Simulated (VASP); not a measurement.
HgTe: single point with r2SCAN+rVV10

The system is HgTe.

```xyz
2
Lattice="0.0000 3.2646 3.2646 3.2646 0.0000 3.2646 3.2646 3.2646 0.0000" Properties=species:S:1:pos:R:3 pbc="T T T"
Hg    0.0000    0.0000    0.0000
Te    1.6323    1.6323    1.6323
```

```json
{
  "Program": "VASP 6.6.1",
  "Task": "single point",
  "Functional": "r2SCAN",
  "Dispersion": "rVV10",
  "Potentials or basis": "VASP PAW PBE potentials, release 64 (Hg, Te)",
  "Cutoff": "550 eV",
  "k mesh": "6 × 6 × 6",
  "Occupations": "fermi-dirac, width 0.03 eV",
  "Spin": "no spin polarisation",
  "Dipole correction": "no",
  "Further INCAR settings": "ALGO = Normal; EDIFF = 1e-06; NBANDS = 16"
}
```

```json
{
 "Pressure": "0.3 GPa",
 "Band gap on the k mesh": "zero (filled and empty bands touch)"
}
```

Levels at points of the mesh, in eV from the Fermi level:
```
           k point  band 5  band 6  band 7  band 8  band 9  band 10  band 11  band 12  band 13  band 14
(0.00, 0.00, 0.00)   -6.95   -6.95   -0.54   -0.02   -0.02    -0.02     4.57     4.57     4.57     6.65
(0.50, 0.00, 0.00)   -6.93   -6.65   -5.48   -0.99   -0.99     0.89     5.35     5.35     7.01     8.17
(0.50, 0.50, 0.00)   -6.89   -6.50   -5.44   -2.26   -2.26     2.03     2.70     8.48     9.28     9.28
```

Wall time 2.2 min on 1 thread of Intel Xeon 8481C, on a shared host, peak memory 0.4 GiB.

Caveat: semilocal functionals underestimate gaps, and a narrow one can read as zero; the PAW data sets were made with another functional, which shifts forces and pressure a little; spin-orbit coupling is left out, which moves the levels of the heavy elements.
